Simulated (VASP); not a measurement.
# CsAl2 (P4_2/nmc) in VASP: single point with r2SCAN

Aim: the single point of CsAl2 with r2SCAN.

All numbers are computed with VASP 6.6.1; they aren't measurements. Logs are shortened: lines on timing, memory, paths and dates and some standing lists are left out, and cuts for length are marked.

### Step 1. The cell of the first run

The typed cell holds 6 atoms: a = 3.883 Å, b = 3.883 Å, c = 13.618 Å, α = 90.00°, β = 90.00°, γ = 90.00°.

### Step 2. Single point, r2SCAN

POSCAR

```
CsAl2
1.0
    3.8833558856      0.0000000000      0.0000000000
    0.0000000000      3.8833558856      0.0000000000
    0.0000000000      0.0000000000     13.6182078000
Cs Al
2 4
Direct
    0.0000000000      0.0000000000      0.0000000000
    0.5000000000      0.5000000000      0.5000000000
    0.0000000000      0.5000000000      0.2500463373
    0.0000000000      0.5000000000      0.7500463373
    0.5000000000      0.0000000000      0.2499536627
    0.5000000000      0.0000000000      0.7499536627
```

INCAR.step1

```
SYSTEM = CsAl2
PREC     = Accurate       ! precision mode
ENCUT    = 520            ! plane-wave cutoff, eV
ISMEAR   = 0              ! smearing method
SIGMA    = 0.1            ! smearing width, eV
LREAL    = .FALSE.        ! projectors in reciprocal space
LASPH    = .TRUE.         ! aspherical terms in the spheres
NELM     = 60             ! most SCF steps
NBANDS   = 24             ! bands
GGA      = PE             ! functional
ALGO     = Normal         ! electronic algorithm
EDIFF    = 1E-4           ! SCF threshold, eV
LWAVE    = .TRUE.         ! write WAVECAR
LCHARG   = .FALSE.        ! write CHGCAR
```

INCAR.step2

```
SYSTEM = CsAl2
PREC     = Accurate       ! precision mode
ENCUT    = 520            ! plane-wave cutoff, eV
EDIFF    = 1E-7           ! SCF threshold, eV
ISMEAR   = 0              ! smearing method
SIGMA    = 0.1            ! smearing width, eV
LREAL    = .FALSE.        ! projectors in reciprocal space
LASPH    = .TRUE.         ! aspherical terms in the spheres
NELM     = 60             ! most SCF steps
ALGO     = Normal         ! electronic algorithm
ISIF     = 2              ! what is computed and relaxed
LWAVE    = .FALSE.        ! write WAVECAR
LCHARG   = .FALSE.        ! write CHGCAR
METAGGA  = R2SCAN         ! meta-GGA
LMIXTAU  = .TRUE.       
NBANDS   = 24             ! bands
ISTART   = 1
```

KPOINTS

```
regular mesh
0
G
  4 4 4
  0 0 0
```

Potentials or basis: VASP PAW PBE potentials, release 64 (Cs_sv, Al).

Run with:

```sh
cat potpaw_PBE.64/Cs_sv/POTCAR potpaw_PBE.64/Al/POTCAR > POTCAR
cp INCAR.step1 INCAR
mpirun -np 1 vasp_std > vasp.out
cp INCAR.step2 INCAR
mpirun -np 1 vasp_std > vasp.out
```

OUTCAR:

```text
SYSTEM = CsAl2
   PREC = Accurate
   ENCUT = 520
   EDIFF = 1E-7
   ISMEAR = 0
   LREAL = .FALSE.
   LASPH = .TRUE.
   NELM = 60
   ISIF = 2
   METAGGA = R2SCAN
   ISTART = 1

 ion  position               nearest neighbor table
   1  0.000  0.000  0.000-
   2  0.500  0.500  0.500-
   3  0.000  0.500  0.250-   5 2.75   5 2.75   5 2.75   5 2.75
   4  0.000  0.500  0.750-   6 2.75   6 2.75   6 2.75   6 2.75
   5  0.500  0.000  0.250-   3 2.75   3 2.75   3 2.75   3 2.75
   6  0.500  0.000  0.750-   4 2.75   4 2.75   4 2.75   4 2.75

  LATTYP: Found a simple tetragonal cell.
 ALAT       =     3.8833558856
 C/A-ratio  =     3.5068142610

  Lattice vectors:

 A1 = (   3.8833558856,   0.0000000000,   0.0000000000)
 A2 = (   0.0000000000,   3.8833558856,   0.0000000000)
 A3 = (   0.0000000000,   0.0000000000,  13.6182078000)

Analysis of symmetry for initial positions (statically):
=====================================================================
 Subroutine PRICEL returns:
 Original cell was already a primitive cell.

 Routine SETGRP: Setting up the symmetry group for a
 simple tetragonal supercell.

 Subroutine GETGRP returns: Found 16 space group operations
 (whereof  8 operations were pure point group operations)
 out of a pool of 16 trial point group operations.

The static configuration has the point symmetry D_2d.
 The point group associated with its full space group is D_4h.

Analysis of symmetry for dynamics (positions and initial velocities):
=====================================================================
 Subroutine PRICEL returns:
 Original cell was already a primitive cell.

 Routine SETGRP: Setting up the symmetry group for a
 simple tetragonal supercell.

 Subroutine GETGRP returns: Found 16 space group operations
 (whereof  8 operations were pure point group operations)
 out of a pool of 16 trial point group operations.

The dynamic configuration has the point symmetry D_2d.
 The point group associated with its full space group is D_4h.

 Subroutine INISYM returns: Found 16 space group operations
 (whereof  8 operations are pure point group operations),
 and found     1 'primitive' translations

----------------------------------------------------------------------------------------

                                     Primitive cell

  volume of cell :     205.3687

  direct lattice vectors                    reciprocal lattice vectors
     3.883355886  0.000000000  0.000000000     0.257509234  0.000000000  0.000000000
     0.000000000  3.883355886  0.000000000     0.000000000  0.257509234  0.000000000
     0.000000000  0.000000000 13.618207800     0.000000000  0.000000000  0.073431102

  length of vectors
     3.883355886  3.883355886 13.618207800     0.257509234  0.257509234  0.073431102

  position of ions in fractional coordinates (direct lattice)
     0.000000000  0.000000000  0.000000000
     0.500000000  0.500000000  0.500000000
     0.000000000  0.500000000  0.250046337
     0.000000000  0.500000000  0.750046337
     0.500000000  0.000000000  0.249953663
     0.500000000  0.000000000  0.749953663

  ion indices of the primitive-cell ions
   primitive index   ion index
                 1           1
                 2           2
                 3           3
                 4           4
                 5           5
                 6           6

----------------------------------------------------------------------------------------

 KPOINTS: regular mesh

Automatic generation of k-mesh.
 Grid dimensions read from file:
 generate k-points for:    4    4    4

 Generating k-lattice:

  Cartesian coordinates                     Fractional coordinates (reciprocal lattice)
     0.064377309  0.000000000  0.000000000     0.250000000  0.000000000  0.000000000
     0.000000000  0.064377309  0.000000000     0.000000000  0.250000000  0.000000000
     0.000000000  0.000000000  0.018357775     0.000000000  0.000000000  0.250000000

  Length of vectors
     0.064377309  0.064377309  0.018357775

  Shift w.r.t. Gamma in fractional coordinates (k-lattice)
     0.000000000  0.000000000  0.000000000

 Subroutine IBZKPT returns following result:
 ===========================================

 Found     18 irreducible k-points:

 Following reciprocal coordinates:
            Coordinates               Weight
  0.000000  0.000000  0.000000      1.000000
  0.250000  0.000000  0.000000      4.000000
  0.500000  0.000000  0.000000      2.000000
  0.250000  0.250000  0.000000      4.000000
  0.500000  0.250000  0.000000      4.000000
  0.500000  0.500000  0.000000      1.000000
[... 10 lines left out ...]
  0.500000  0.250000  0.500000      4.000000
  0.500000  0.500000  0.500000      1.000000
   k-points           NKPTS =     18   k-points in BZ     NKDIM =     18   number of bands    NBANDS=     24
   number of dos      NEDOS =    301   number of ions     NIONS =      6
   total plane-waves  NPLWV =  97200
   dimension x,y,z NGX =    30 NGY =   30 NGZ =  108
   dimension x,y,z NGXF=    60 NGYF=   60 NGZF=  216
   ions per type =               2   4
   NGX,Y,Z   is equivalent  to a cutoff of  12.84, 12.84, 13.18 a.u.
   NGXF,Y,Z  is equivalent  to a cutoff of  25.69, 25.69, 26.37 a.u.
 SYSTEM =  CsAl2
   PREC   = accura    normal or accurate (medium, high low for compatibility)
   ISTART =      1    job   : 0-new  1-cont  2-samecut
   ICHARG =      0    charge: 1-file 2-atom 10-const
   ISPIN  =      1    spin polarized calculation?
   LNONCOLLINEAR =      F non collinear calculations
   LSORBIT =      F    spin-orbit coupling
   LASPH  =      T    aspherical Exc in radial PAW
   ENCUT  =  520.0 eV  38.22 Ry    6.18 a.u.   7.22  7.22 25.32*2*pi/ulx,y,z
   NELM   =     60;   NELMIN=  2; NELMDL=  0     # of ELM steps
   EDIFF  = 0.1E-06   stopping-criterion for ELM
   LREAL  =      F    real-space projection
   EDIFFG = 0.1E-05   stopping-criterion for IOM
   NSW    =      0    number of steps for IOM
   IBRION =     -1    ionic relax: 0-MD 1-quasi-New 2-CG
   NFREE  =      0    steps in history (QN), initial steepest desc. (CG)
   ISIF   =      2    stress and relaxation
   ISYM   =      2    0-nonsym 1-usesym 2-fastsym
   POTIM  = 0.5000    time-step for ionic-motion
   TEBEG  =    0.0;   TEEND  =   0.0 temperature during run
   PSTRESS=    0.0 pullay stress
   NELECT =      30.0000    total number of electrons
   NUPDOWN=      -1.0000    fix difference up-down
   EMIN   =  10.00;   EMAX   =-10.00  energy-range for DOS
   EFERMI =   0.00;   METHOD = LEGACY
   ISMEAR =     0;   SIGMA  =   0.10  broadening in eV -4-tet -1-fermi 0-gaus
   EFERMI_NEDOS =   21; number of points for ismear=-14 and -15
   IALGO  =     38    algorithm
   IMIX   =      4    mixing-type and parameters
     AMIX     =   0.40;   BMIX     =  1.00
     AMIX_MAG =   1.60;   BMIX_MAG =  1.00
  volume/ion in A,a.u.               =      34.23       230.98
  Fermi-wavevector in a.u.,A,eV,Ry     =   0.862192  1.629306 10.114223  0.743374
  Thomas-Fermi vector in A             =   1.979957
   LORBIT       =      0    0 simple, 1 ext, 2 COOP (PROOUT), +10 PAW based schemes
   METAGGA = R2SCAN    functional components
   LHFCALC =     F    Hartree Fock is set to
   AEXX    =    0.0000 exact exchange contribution
   IVDW    =     0    specifies the selected vdW correction
   LEPSILON=     F    determine dielectric tensor
   LRPA    =     F    only Hartree local field effects (RPA)
 non-spin polarized calculation
 Gauss-broadening in eV      SIGMA  =   0.10
  energy-cutoff  :      520.00
  volume of cell :      205.37
 maximum number of plane-waves:      5576
 NGX is ok and might be reduce to    30

 number of electron      30.0000000 magnetization

 Free energy of the ion-electron system (eV)
  ---------------------------------------------------
  ext. energy  EPLUGINS =         0.00000000
  ---------------------------------------------------
  free energy    TOTEN  =       -74.76729213 eV

  energy without entropy =      -74.74977696  energy(sigma->0) =      -74.75853455

 E-fermi :   3.4338     XC(G=0):  -8.5429

 val. band max:        3.3778588786   @ k =   0.5000   0.2500   0.0000
 cond. band min:       3.5930675899   @ k =   0.5000   0.2500   0.2500
 fundamental gap:      0.2152087113
 Fermi energy:         3.4337829177

 k-point     1 :       0.0000    0.0000    0.0000
  band No.  band energies     occupation
      1     -20.9062      2.00000
      2     -20.9059      2.00000
      3      -7.4400      2.00000
      4      -7.2922      2.00000
      5      -6.8285      2.00000
      6      -6.8285      2.00000
[... 16 lines left out ...]
     23       7.1052      0.00000
     24       7.2666      0.00000

 k-point     2 :       0.2500    0.0000    0.0000
  band No.  band energies     occupation
      1     -20.8367      2.00000
      2     -20.8364      2.00000
      3      -7.5424      2.00000
      4      -7.5387      2.00000
      5      -7.2763      2.00000
      6      -7.1810      2.00000
[... 16 lines left out ...]
     23       7.4229      0.00000
     24       7.7342      0.00000

 k-point     3 :       0.5000    0.0000    0.0000
  band No.  band energies     occupation
      1     -20.7648      2.00000
      2     -20.7648      2.00000
      3      -8.1433      2.00000
      4      -8.1433      2.00000
      5      -7.0840      2.00000
      6      -7.0840      2.00000
[... 16 lines left out ...]
     23       7.2437      0.00000
     24       7.2437      0.00000
[... 352 lines left out ...]
 k-point    17 :       0.5000    0.2500    0.5000
  band No.  band energies     occupation
      1     -20.6976      2.00000
      2     -20.6976      2.00000
      3      -8.0361      2.00000
      4      -8.0361      2.00000
      5      -7.3529      2.00000
      6      -7.3529      2.00000
[... 16 lines left out ...]
     23       7.2642      0.00000
     24       7.2642      0.00000

 k-point    18 :       0.5000    0.5000    0.5000
  band No.  band energies     occupation
      1     -20.6285      2.00000
      2     -20.6285      2.00000
      3      -7.9233      2.00000
      4      -7.9233      2.00000
      5      -7.9233      2.00000
      6      -7.9233      2.00000
[... 16 lines left out ...]
     23       6.5105      0.00000
     24       6.5105      0.00000

------------------------ aborting loop because EDIFF is reached ----------------------------------------

  FORCE on cell =-STRESS in cart. coord.  units (eV):
  Direction    XX          YY          ZZ          XY          YZ          ZX
  --------------------------------------------------------------------------------------
  -------------------------------------------------------------------------------------
  Total       -0.1133159     -0.1133159     -0.0088414      0.0000000     -0.0000000      0.0000000
  in kB       -0.8840301     -0.8840301     -0.0689760      0.0000000     -0.0000000      0.0000000
  external PRESSURE =      -0.6123454 kB  Pullay stress =       0.0000000 kB

 VOLUME and BASIS-vectors are now :
 -----------------------------------------------------------------------------
  energy-cutoff  :      520.00
  volume of cell :      205.37
      direct lattice vectors                 reciprocal lattice vectors
     3.883355886  0.000000000  0.000000000     0.257509234  0.000000000  0.000000000
     0.000000000  3.883355886  0.000000000     0.000000000  0.257509234  0.000000000
     0.000000000  0.000000000 13.618207800     0.000000000  0.000000000  0.073431102

 POSITION                                       TOTAL-FORCE (eV/Angst)
 -----------------------------------------------------------------------------------
      0.00000      0.00000      0.00000        -0.000000     -0.000000      0.000000
      1.94168      1.94168      6.80910         0.000000      0.000000      0.000000
      0.00000      1.94168      3.40518        -0.000000     -0.000000     -0.000429
      0.00000      1.94168     10.21429        -0.000000      0.000000     -0.000429
      1.94168      0.00000      3.40392        -0.000000     -0.000000      0.000429
      1.94168      0.00000     10.21302        -0.000000      0.000000      0.000429
 -----------------------------------------------------------------------------------
    total drift:                                0.000000     -0.000000      0.000000

  FREE ENERGIE OF THE ION-ELECTRON SYSTEM (eV)
  ---------------------------------------------------
  free  energy   TOTEN  =       -74.7672921346 eV

  energy  without entropy=      -74.7497769557  energy(sigma->0) =      -74.75853455
```

Wall time 13 min (1 thread of Oxide Virtual Turin-like, shared host); peak memory 0.33 GiB.

Results:

| Property | Result |
| --- | --- |
| Free energy | -74.7673 eV |
| Pressure | -0.1 GPa |
| Band gap on the k mesh | zero (bands 15 and 16 overlap by 4.20 eV) |

Stress tensor (GPa, compression positive):
```
-0.09  0.00  0.00
 0.00 -0.09  0.00
 0.00  0.00 -0.01
```

Levels at points of the mesh, in eV from the Fermi level:
| k point | band 14 | band 15 | band 16 | band 17 | band 18 | band 19 |
| --- | --- | --- | --- | --- | --- | --- |
| (0.00, 0.00, 0.00) | 0.83 | 0.83 | 0.97 | 0.97 | 1.03 | 1.26 |
| (0.50, 0.00, 0.00) | -0.19 | -0.06 | -0.06 | 2.24 | 2.24 | 3.15 |
| (0.50, 0.50, 0.00) | -2.92 | -2.71 | -2.71 | 0.35 | 0.35 | 0.59 |
| (0.00, 0.00, 0.50) | 0.76 | 0.90 | 0.90 | 0.90 | 0.90 | 1.41 |
| (0.50, 0.00, 0.50) | -0.62 | 0.56 | 0.56 | 2.03 | 2.03 | 3.08 |
| (0.50, 0.50, 0.50) | -2.88 | -2.77 | -2.77 | 0.42 | 0.42 | 1.13 |

Caveat: the k points lie up to 0.40 Å⁻¹ apart, too coarse for converged energies and pressures of a metal; the PAW data sets were made with another functional, which shifts forces and pressure a little; spin-orbit coupling is left out, which moves the levels of the heavy elements.

The gap in the log of VASP goes by the Fermi energy; the results here count the filled bands.